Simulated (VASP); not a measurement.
Here is a VASP 6.6.1 calculation.

The input POSCAR:

```
AgI
1.0
    4.6504016635      0.0000000000      0.0000000000
   -2.3252008318      4.0273659785      0.0000000000
    0.0000000000      0.0000000000      7.6189587167
I Ag
2 2
Direct
    0.3333333333      0.6666666667      0.5000000000
    0.6666666667      0.3333333333      0.0000000000
    0.3333333333      0.6666666667      0.1300000000
    0.6666666667      0.3333333333      0.6300000000
```

The input INCAR.step1:

```
PREC     = Accurate       # precision mode
ENCUT    = 550            # plane-wave cutoff, eV
ISMEAR   = -1             # smearing method
SIGMA    = 0.05           # smearing width, eV
LREAL    = F              # projectors in reciprocal space
LASPH    = T              # aspherical terms in the spheres
NELM     = 120            # most SCF steps
NBANDS   = 26             # bands
GGA      = PE             # functional
ALGO     = Normal         # electronic algorithm
EDIFF    = 1E-5           # SCF threshold, eV
LWAVE    = T              # write WAVECAR
LCHARG   = F              # write CHGCAR
GGA_COMPAT= F
```

The input INCAR.step2:

```
PREC     = Accurate       # precision mode
ENCUT    = 550            # plane-wave cutoff, eV
EDIFF    = 1E-6           # SCF threshold, eV
ISMEAR   = -1             # smearing method
SIGMA    = 0.05           # smearing width, eV
LREAL    = F              # projectors in reciprocal space
LASPH    = T              # aspherical terms in the spheres
NELM     = 120            # most SCF steps
ALGO     = Normal         # electronic algorithm
ISIF     = 2              # what is computed and relaxed
LWAVE    = F              # write WAVECAR
LCHARG   = F              # write CHGCAR
METAGGA  = R2SCAN         # meta-GGA
LMIXTAU  = T            
NBANDS   = 26             # bands
ISTART   = 1            
GGA_COMPAT= F
```

The input KPOINTS:

```
Automatic mesh
0
Gamma
  7 7 4
```

Potentials or basis: VASP PAW PBE potentials, release 64 (I, Ag).

The run is started by

```sh
$ cat potpaw_PBE.64/I/POTCAR potpaw_PBE.64/Ag/POTCAR > POTCAR
$ cp INCAR.step1 INCAR
$ mpirun -np 1 vasp_std > vasp.out
$ cp INCAR.step2 INCAR
$ mpirun -np 1 vasp_std > vasp.out
```

Q: What does it give for the pressure?

A: -0.2 GPa.

Q: What does it give for the band gap on the k mesh?

A: 1.84 eV.

Stress tensor (GPa, compression positive):
```
-0.33  0.00  0.00
 0.00 -0.33  0.00
 0.00  0.00  0.10
```

Caveat: the PAW data sets were made with another functional, which shifts forces and pressure a little; spin-orbit coupling is left out, which moves the levels of the heavy elements. r2SCAN opens gaps a little over a GGA but as a rule still falls short of measured ones.

Cost: a run of the r2SCAN single point behind this (4 atoms in its input) took 3.6 min of wall time on one MPI rank of Intel Xeon Platinum 8375C (Ice Lake). The host was shared, so the time is rough.
